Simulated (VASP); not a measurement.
# Ge (Fd-3m) in VASP: notebook, part 2 of 2

VASP 6.6.1. Earlier steps stand in the parts before.

## 3. Single point, PBE

Contents of INCAR:

```
ALGO     = Normal         # electronic algorithm
EDIFF    = 1E-7           # SCF threshold, eV
ENCUT    = 520            # plane-wave cutoff, eV
GGA      = PE             # functional
ISIF     = 2              # what is computed and relaxed
ISMEAR   = 0              # smearing method
LASPH    = True           # aspherical terms in the spheres
LCHARG   = True           # write CHGCAR
LELF     = True           # ELF
LREAL    = False          # projectors in reciprocal space
LVHAR    = True         
LWAVE    = False          # write WAVECAR
NBANDS   = 21             # bands
NELM     = 80             # most SCF steps
PREC     = Accurate       # precision mode
SIGMA    = 0.1            # smearing width, eV
```

Contents of KPOINTS:

```
k-points
0
Gamma
  12 12 12
```

Contents of POSCAR:

```
Ge
1.0
    0.0000000000      2.8806361300      2.8806361300
    2.8806361300      0.0000000000      2.8806361300
    2.8806361300      2.8806361300      0.0000000000
Ge
2
Direct
    0.0000000000      0.0000000000      0.0000000000
    0.2500000000      0.2500000000      0.2500000000
```

Potentials or basis: VASP PAW PBE potentials, release 64 (Ge_d).

Run with:

```
cat potpaw_PBE.64/Ge_d/POTCAR > POTCAR
mpirun -np 1 vasp_std > vasp.out
```

OUTCAR:

```text
EDIFF = 1E-7
   ENCUT = 520
   GGA = PE
   ISIF = 2
   ISMEAR = 0
   LASPH = True
   LREAL = False
   NELM = 80
   PREC = Accurate

 ion  position               nearest neighbor table
   1  0.000  0.000  0.000-   2 2.49   2 2.49   2 2.49   2 2.49
   2  0.250  0.250  0.250-   1 2.49   1 2.49   1 2.49   1 2.49

  LATTYP: Found a face centered cubic cell.
 ALAT       =     5.7612722600

  Lattice vectors:

 A1 = (   0.0000000000,   2.8806361300,   2.8806361300)
 A2 = (   2.8806361300,   0.0000000000,   2.8806361300)
 A3 = (   2.8806361300,   2.8806361300,   0.0000000000)

Analysis of symmetry for initial positions (statically):
=====================================================================
 Subroutine PRICEL returns:
 Original cell was already a primitive cell.

 Routine SETGRP: Setting up the symmetry group for a
 face centered cubic supercell.

 Subroutine GETGRP returns: Found 48 space group operations
 (whereof 24 operations were pure point group operations)
 out of a pool of 48 trial point group operations.

The static configuration has the point symmetry T_d .
 The point group associated with its full space group is O_h .

Analysis of symmetry for dynamics (positions and initial velocities):
=====================================================================
 Subroutine PRICEL returns:
 Original cell was already a primitive cell.

 Routine SETGRP: Setting up the symmetry group for a
 face centered cubic supercell.

 Subroutine GETGRP returns: Found 48 space group operations
 (whereof 24 operations were pure point group operations)
 out of a pool of 48 trial point group operations.

The dynamic configuration has the point symmetry T_d .
 The point group associated with its full space group is O_h .

 Subroutine INISYM returns: Found 48 space group operations
 (whereof 24 operations are pure point group operations),
 and found     1 'primitive' translations

[... 111 lines left out ...]
   IALGO  =     38    algorithm
   IMIX   =      4    mixing-type and parameters
     AMIX     =   0.40;   BMIX     =  1.00
     AMIX_MAG =   1.60;   BMIX_MAG =  1.00
  volume/ion in A,a.u.               =      23.90       161.31
  Fermi-wavevector in a.u.,A,eV,Ry     =   1.369712  2.588379 25.526021  1.876110
  Thomas-Fermi vector in A             =   2.495562
   LORBIT       =      0    0 simple, 1 ext, 2 COOP (PROOUT), +10 PAW based schemes
   GGA     = PE    functional components
   LHFCALC =     F    Hartree Fock is set to
   AEXX    =    0.0000 exact exchange contribution
   IVDW    =     0    specifies the selected vdW correction
   LEPSILON=     F    determine dielectric tensor
   LRPA    =     F    only Hartree local field effects (RPA)
 non-spin polarized calculation
 Gauss-broadening in eV      SIGMA  =   0.10
  energy-cutoff  :      520.00
  volume of cell :       47.81
 maximum number of plane-waves:      1308
   NGX = 15   NGY = 15   NGZ = 15

 number of electron      27.9999979 magnetization

 Free energy of the ion-electron system (eV)
  ---------------------------------------------------
  ext. energy  EPLUGINS =         0.00000000
  ---------------------------------------------------
  free energy    TOTEN  =        -9.03612454 eV

  energy without entropy =       -9.03568057  energy(sigma->0) =       -9.03590255

 E-fermi :   4.4561     XC(G=0):  -9.6697

 val. band max:        4.3223914584   @ k =   0.0833   0.0000   0.0000
 cond. band min:       4.4767396252   @ k =   0.0000   0.0000   0.0000
 fundamental gap:      0.1543481667
 Fermi energy:         4.4560655587

 k-point     1 :       0.0000    0.0000    0.0000
  band No.  band energies     occupation
      1     -20.2692      2.00000
      2     -20.2692      2.00000
      3     -20.2692      2.00000
      4     -20.2370      2.00000
      5     -20.2370      2.00000
      6     -20.0541      2.00000
[... 565 lines left out ...]
     20      13.9729      0.00000
     21      14.5865      0.00000

 [... further k-points ...]

------------------------ aborting loop because EDIFF is reached ----------------------------------------

  FORCE on cell =-STRESS in cart. coord.  units (eV):
  Direction    XX          YY          ZZ          XY          YZ          ZX
  --------------------------------------------------------------------------------------
  -------------------------------------------------------------------------------------
  Total       -0.0162158     -0.0162158     -0.0162158      0.0000000      0.0000000      0.0000000
  in kB       -0.5434423     -0.5434423     -0.5434423      0.0000000      0.0000000      0.0000000
  external PRESSURE =      -0.5434423 kB  Pullay stress =       0.0000000 kB

 VOLUME and BASIS-vectors are now :
 -----------------------------------------------------------------------------
  energy-cutoff  :      520.00
  volume of cell :       47.81
      direct lattice vectors                 reciprocal lattice vectors
     0.000000000  2.880636130  2.880636130    -0.173572773  0.173572773  0.173572773
     2.880636130  0.000000000  2.880636130     0.173572773 -0.173572773  0.173572773
     2.880636130  2.880636130  0.000000000     0.173572773  0.173572773 -0.173572773

 POSITION                                       TOTAL-FORCE (eV/Angst)
 -----------------------------------------------------------------------------------
      0.00000      0.00000      0.00000         0.000000     -0.000000      0.000000
      1.44032      1.44032      1.44032        -0.000000      0.000000     -0.000000
 -----------------------------------------------------------------------------------
    total drift:                                0.000000     -0.000000      0.000000

  FREE ENERGIE OF THE ION-ELECTRON SYSTEM (eV)
  ---------------------------------------------------
  free  energy   TOTEN  =        -9.0361245424 eV

  energy  without entropy=       -9.0356805663  energy(sigma->0) =       -9.03590255
```

stdout:

```text
POSCAR found type information on POSCAR Ge
 POSCAR found :  1 types and       2 ions
 scaLAPACK will be used
 LDA part: xc-table for (Slater+PW92), standard interpolation
 POSCAR, INCAR and KPOINTS ok, starting setup
 FFT: planning ... GRIDC
 FFT: planning ... GRID_SOFT
 FFT: planning ... GRID
 WAVECAR not read
 entering main loop
```

Run time: 34 s. Hardware: 1 thread of AMD EPYC 9R45 (Zen 5), shared host; peak memory 0.17 GiB.

Results:

```yaml
Free_energy: -9.0361 eV
Pressure: -0.1 GPa
Band_gap_on_the_k_mesh: zero (filled and empty bands touch)
```

Levels at points of the mesh, in eV from the Fermi level:
```
           k point  band 10  band 11  band 12  band 13  band 14  band 15  band 16  band 17  band 18  band 19
(0.00, 0.00, 0.00)   -24.50   -12.35    -0.43     0.02     0.02     0.02     2.55     2.55     2.55     6.32
(0.50, 0.00, 0.00)   -24.48   -10.39    -7.34    -1.30    -1.30     0.05     3.74     3.74     7.12    10.25
(0.50, 0.50, 0.00)   -24.46    -8.67    -8.67    -2.87    -2.87     0.84     0.84     9.09     9.09    11.10
```

Caveat: semilocal functionals underestimate gaps, so a narrow gap can read as zero.

## 4. Relaxation of cell and atoms, PBE

Contents of INCAR:

```
PREC = Accurate
ENCUT = 600
EDIFF = 1E-6
ISMEAR = 0
SIGMA = 0.1
LREAL = F
LASPH = T
NELM = 60
ALGO = Normal
ISIF = 3
LWAVE = F
LCHARG = F
GGA = PE
IBRION = 2
NSW = 80
EDIFFG = -0.01
```

Contents of KPOINTS:

```
regular mesh
0
Gamma
  12 12 12
```

POSCAR is that of step 3.

Potentials or basis: VASP PAW PBE potentials, release 64 (Ge_d).

Run with:

```
cat potpaw_PBE.64/Ge_d/POTCAR > POTCAR
mpirun -np 1 vasp_std > vasp.out
```

OUTCAR:

```text
PREC = Accurate
   ENCUT = 600
   EDIFF = 1E-6
   ISMEAR = 0
   LREAL = F
   LASPH = T
   NELM = 60
   ISIF = 3
   GGA = PE
   IBRION = 2
   NSW = 80
   EDIFFG = -0.01

 ion  position               nearest neighbor table
   1  0.000  0.000  0.000-   2 2.49   2 2.49   2 2.49   2 2.49
   2  0.250  0.250  0.250-   1 2.49   1 2.49   1 2.49   1 2.49

  LATTYP: Found a face centered cubic cell.
 ALAT       =     5.7612722600

  Lattice vectors:

[... 696 lines left out ...]

  FORCE on cell =-STRESS in cart. coord.  units (eV):
  Direction    XX          YY          ZZ          XY          YZ          ZX
  --------------------------------------------------------------------------------------
  -------------------------------------------------------------------------------------
  Total       -0.0064340     -0.0064340     -0.0064340     -0.0000000      0.0000000     -0.0000000
  in kB       -0.2156229     -0.2156229     -0.2156229     -0.0000000      0.0000000     -0.0000000
  external PRESSURE =      -0.2156229 kB  Pullay stress =       0.0000000 kB

 VOLUME and BASIS-vectors are now :
 -----------------------------------------------------------------------------
  energy-cutoff  :      600.00
  volume of cell :       47.81
      direct lattice vectors                 reciprocal lattice vectors
     0.000000000  2.880636130  2.880636130    -0.173572773  0.173572773  0.173572773
     2.880636130  0.000000000  2.880636130     0.173572773 -0.173572773  0.173572773
     2.880636130  2.880636130  0.000000000     0.173572773  0.173572773 -0.173572773

 POSITION                                       TOTAL-FORCE (eV/Angst)
 -----------------------------------------------------------------------------------
      0.00000      0.00000      0.00000         0.000000      0.000000      0.000000
      1.44032      1.44032      1.44032        -0.000000     -0.000000     -0.000000
 -----------------------------------------------------------------------------------
    total drift:                                0.000000      0.000000      0.000000

  FREE ENERGIE OF THE ION-ELECTRON SYSTEM (eV)
  ---------------------------------------------------
  free  energy   TOTEN  =        -9.0362980987 eV

  energy  without entropy=       -9.0358541636  energy(sigma->0) =       -9.03607613

 reached required accuracy - stopping structural energy minimisation
```

CONTCAR:

```text
Ge
   1.00000000000000
     0.0000000000000000    2.8806361300000001    2.8806361300000001
     2.8806361300000001    0.0000000000000000    2.8806361300000001
     2.8806361300000001    2.8806361300000001    0.0000000000000000
  Ge
     2
Direct
     0.0000000000000000    0.0000000000000000    0.0000000000000000
     0.2500000000000000    0.2500000000000000    0.2500000000000000

  0.00000000E+00  0.00000000E+00  0.00000000E+00
  0.00000000E+00  0.00000000E+00  0.00000000E+00
```

Wall time 46 s (1 thread of AMD EPYC 9R45 (Zen 5), shared host); peak memory 0.2 GiB.

What came out:

* Free energy: -9.0363 eV
* Pressure after relaxing: 0.0 GPa
* Band gap on the k mesh: zero (filled and empty bands touch)

Final structure:
```cif
data_structure
_symmetry_space_group_name_H-M 'P 1'
_symmetry_Int_Tables_number 1
_cell_length_a 4.0738
_cell_length_b 4.0738
_cell_length_c 4.0738
_cell_angle_alpha 60.000
_cell_angle_beta 60.000
_cell_angle_gamma 60.000
_cell_volume 47.81
loop_
_atom_site_label
_atom_site_type_symbol
_atom_site_fract_x
_atom_site_fract_y
_atom_site_fract_z
_atom_site_occupancy
Ge1 Ge 0.00000 0.00000 0.00000 1
Ge2 Ge 0.25000 0.25000 0.25000 1
```

Caveat: the relaxation stopped at its first step, so nothing moved; semilocal functionals underestimate gaps, so a narrow gap can read as zero.
